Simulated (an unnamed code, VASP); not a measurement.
**C: VASP beside the unnamed code**

File INCAR:

```
PREC = Accurate
ENCUT = 520
EDIFF = 1E-6
ISMEAR = 0
SIGMA = 0.05
LREAL = False
LASPH = True
NELM = 80
ALGO = Normal
ISIF = 2
LWAVE = False
LCHARG = True
GGA = PE
LELF = True
LVHAR = True
NBANDS = 31
```

File KPOINTS:

```
Automatic mesh
0
Gamma
  12 12 12
```

POSCAR

```
C
1.0
    1.3479694471      0.7782505231     10.3670139469
   -1.3479694471      0.7782505231     10.3670139469
    0.0000000000     -1.5565010463     10.3670139469
C
10
Direct
    0.0248257000      0.0248257000      0.0248257000
    0.9751743000      0.9751743000      0.9751743000
    0.1086810650      0.1086810650      0.1086810650
    0.8913189350      0.8913189350      0.8913189350
    0.1583663742      0.1583663742      0.1583663742
    0.8416336258      0.8416336258      0.8416336258
    0.3748589682      0.3748589682      0.3748589682
    0.6251410318      0.6251410318      0.6251410318
    0.4253192967      0.4253192967      0.4253192967
    0.5746807033      0.5746807033      0.5746807033
```

Input for the unnamed code:

```yaml
crystal:
  lattice:
    - [1.3479694471, 0.7782505231, 10.3670139469]
    - [-1.3479694471, 0.7782505231, 10.3670139469]
    - [0.0, -1.5565010463, 10.3670139469]
  atoms:
    - { symbol: C, position: [0.0248257, 0.0248257, 0.0248257] }
    - { symbol: C, position: [0.9751743, 0.9751743, 0.9751743] }
    - { symbol: C, position: [0.108681065, 0.108681065, 0.108681065] }
    - { symbol: C, position: [0.891318935, 0.891318935, 0.891318935] }
    - { symbol: C, position: [0.1583663742, 0.1583663742, 0.1583663742] }
    - { symbol: C, position: [0.8416336258, 0.8416336258, 0.8416336258] }
    - { symbol: C, position: [0.3748589682, 0.3748589682, 0.3748589682] }
    - { symbol: C, position: [0.6251410318, 0.6251410318, 0.6251410318] }
    - { symbol: C, position: [0.4253192967, 0.4253192967, 0.4253192967] }
    - { symbol: C, position: [0.5746807033, 0.5746807033, 0.5746807033] }
basis:
  ecutwfc: 520.0
kpoints:
  mp_grid: { grid: [12, 12, 12] }
hamiltonian:
  xc: pbe
  pseudopotentials: { kind: paw, paw: { folder: soft_1 } }
scf:
  occupations: { method: gaussian, width: 0.05 }
output:
  forces: true
  stress: true
  eigenvalues: true
```

Change from the starting cell: normal strain along x +0.0700, normal strain along y +0.0700.

Alike in both runs: task single point; functional PBE; k mesh 12 × 12 × 12; occupations gaussian, width 0.05 eV; no spin polarisation.

```csv
,VASP,unnamed code
version,VASP 6.6.1,unnamed code
potentials or method,"VASP PAW PBE potentials, release 64 (C)","scalar-relativistic, plane waves, PAW"
plane-wave cutoff (eV),520,520
valence electrons in the cell,40,40
```

The unnamed code gave:

* gap on the k mesh at the Fermi level (eV): 3.43
* least direct gap on the mesh (eV): 4.30
* pressure (GPa): -43.3
* traceless stress, the component that is largest in VASP (GPa): 39.49
* rms of the force components (eV/Å): 0.059

Task: What did VASP give for the same quantities?

Result: gap on the k mesh at the Fermi level (eV): 3.42; least direct gap on the mesh (eV): 4.30; pressure (GPa): -43.0; traceless stress, the component that is largest in VASP (GPa): 39.68; rms of the force components (eV/Å): 0.054.

Atom by atom the forces differ by 0.009 eV/Å (rms over components). Both programs put the cell under strong tension, so it lies far from rest at this level.

Noted on VASP's run: the cell as given lies far from equilibrium.

Run times:

- unnamed code: 27 s of wall time on 2 threads of an Arm Neoverse N1, started by `dft run input.yaml --threads 2 --pin off --max-ram 4096MiB --backend cpu --events-out ev --progress --plain --runs-dir out`.

Each run was timed once on a shared host, so it is rough. A time includes anything else that the run computed. The unnamed code was a development build.
